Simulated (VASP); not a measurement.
Here is a VASP 6.6.1 calculation.

File INCAR:

```
  ALGO = Fast
  DIPOL = 0.5 0.5 0.500
  EDIFF = 1E-7
  EDIFFG = -0.03
  ENCUT = 520
  GGA = PS
  IBRION = 2
  IDIPOL = 3
  ISIF = 2
  ISMEAR = 0
  KPAR = 4
  LASPH = T
  LCHARG = F
  LDIPOL = T
  LREAL = F
  LWAVE = F
  NELM = 80
  NSW = 90
  PREC = Accurate
  SIGMA = 0.1
```

The input KPOINTS:

```
k-points
0
Gamma
  7 7 1
```

File POSCAR:

```
GaSb
1.0
    4.3212908973      0.0000000000      0.0000000000
    0.0000000000      4.3212908973      0.0000000000
    0.0000000000      0.0000000000     24.6390352424
Sb Ga
3 3
Selective dynamics
Direct
    0.0000000000      0.5000000000      0.3449810399  F F F
    0.5000000000      0.0000000000      0.4689962080  F F F
    0.0000000000      0.5000000000      0.5930113761  T T T
    0.5000000000      0.5000000000      0.4069886239  F F F
    0.0000000000      0.0000000000      0.5310037920  T T T
    0.5000000000      0.5000000000      0.6550189601  T T T
```

Potentials or basis: VASP PAW PBE potentials, release 64 (Sb, Ga_d).

The run is started by

```console
$ cat potpaw_PBE.64/Sb/POTCAR potpaw_PBE.64/Ga_d/POTCAR > POTCAR
$ mpirun -np 4 vasp_std > vasp.out
```

Predict the band gap on the k mesh.

zero (bands 27 and 28 overlap by 0.91 eV).

Predict the energy gained by relaxing.

3.4 meV/atom.

Final structure:
```cif
data_structure
_symmetry_space_group_name_H-M 'P 1'
_symmetry_Int_Tables_number 1
_cell_length_a 4.3213
_cell_length_b 4.3213
_cell_length_c 24.6390
_cell_angle_alpha 90.000
_cell_angle_beta 90.000
_cell_angle_gamma 90.000
_cell_volume 460.10
loop_
_atom_site_label
_atom_site_type_symbol
_atom_site_fract_x
_atom_site_fract_y
_atom_site_fract_z
_atom_site_occupancy
Sb1 Sb 0.00000 0.50000 0.34498 1
Sb2 Sb 0.50000 0.00000 0.46900 1
Sb3 Sb 0.00000 0.50000 0.59280 1
Ga1 Ga 0.50000 0.50000 0.40699 1
Ga2 Ga 0.00000 0.00000 0.53021 1
Ga3 Ga 0.50000 0.50000 0.65874 1
```

Caveat: spin-orbit coupling is left out, which moves the levels of the heavy elements.

Time and hardware: the PBEsol relaxation behind this (6 atoms in its input) took 13 min (wall time) on 4 MPI ranks of virtual AMD Turin. The host was shared with other jobs, which can slow a run.
